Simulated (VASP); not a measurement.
## Sr4TmSi: single point with PBE

Sr4TmSi:

```
Sr Tm Si
1.0
     2.82782    1.63264    8.52480
    -2.82782    1.63264    8.52480
     0.00000   -3.26529    8.52480
Sr Tm Si
4 1 1
Direct
  0.70534 0.70534 0.70534
  0.29466 0.29466 0.29466
  0.88143 0.88143 0.88143
  0.11857 0.11857 0.11857
  0.50000 0.50000 0.50000
  0.00000 0.00000 0.00000
```

| Property | Result |
| --- | --- |
| Program | VASP 6.6.1 |
| Task | single point |
| Functional | PBE |
| Potentials or basis | VASP PAW PBE potentials, release 64 (Sr_sv, Tm_3, Si), 4f in core |
| Cutoff | 500 eV |
| k mesh | 6 × 6 × 6 |
| Occupations | gaussian, width 0.1 eV |
| Spin | no spin polarisation |

| Property | Result |
| --- | --- |
| Pressure | 1.4 GPa |
| Largest force | 0.004 eV/Å |
| Band gap on the k mesh | zero (an odd number of electrons rules out a gap without spin polarisation) |

Forces on the atoms (eV/Å):
```
Sr   0.000  0.000  0.004
Sr   0.000  0.000 -0.004
Sr   0.000  0.000  0.002
Sr   0.000  0.000 -0.002
Tm   0.000  0.000  0.000
Si   0.000  0.000  0.000
```

Levels at points of the mesh, in eV from the Fermi level:
| k point | band 24 | band 25 | band 26 | band 27 | band 28 | band 29 | band 30 | band 31 |
| --- | --- | --- | --- | --- | --- | --- | --- | --- |
| (0.00, 0.00, 0.00) | -1.17 | -0.27 | -0.13 | -0.13 | 0.19 | 0.73 | 0.73 | 0.79 |
| (0.50, 0.00, 0.00) | -0.95 | -0.84 | -0.53 | -0.16 | 0.32 | 0.68 | 0.86 | 0.96 |
| (0.50, 0.50, 0.00) | -0.87 | -0.84 | -0.23 | -0.13 | 0.33 | 0.52 | 0.77 | 0.78 |
| (0.50, 0.50, 0.50) | -1.23 | -0.99 | 0.02 | 0.02 | 0.71 | 0.77 | 0.77 | 0.85 |

It took 9.2 min on 1 thread of AMD EPYC 9R45 96-Core Processor (Zen 5), on a shared host, peak memory 0.77 GiB.

Caveat: spin-orbit coupling is left out, which moves the levels of the heavy elements; the 4f electrons are frozen in the core, so they carry no moment and show no levels. Spin polarisation is off, so any magnetic state and its effect on volume and gap are missing.
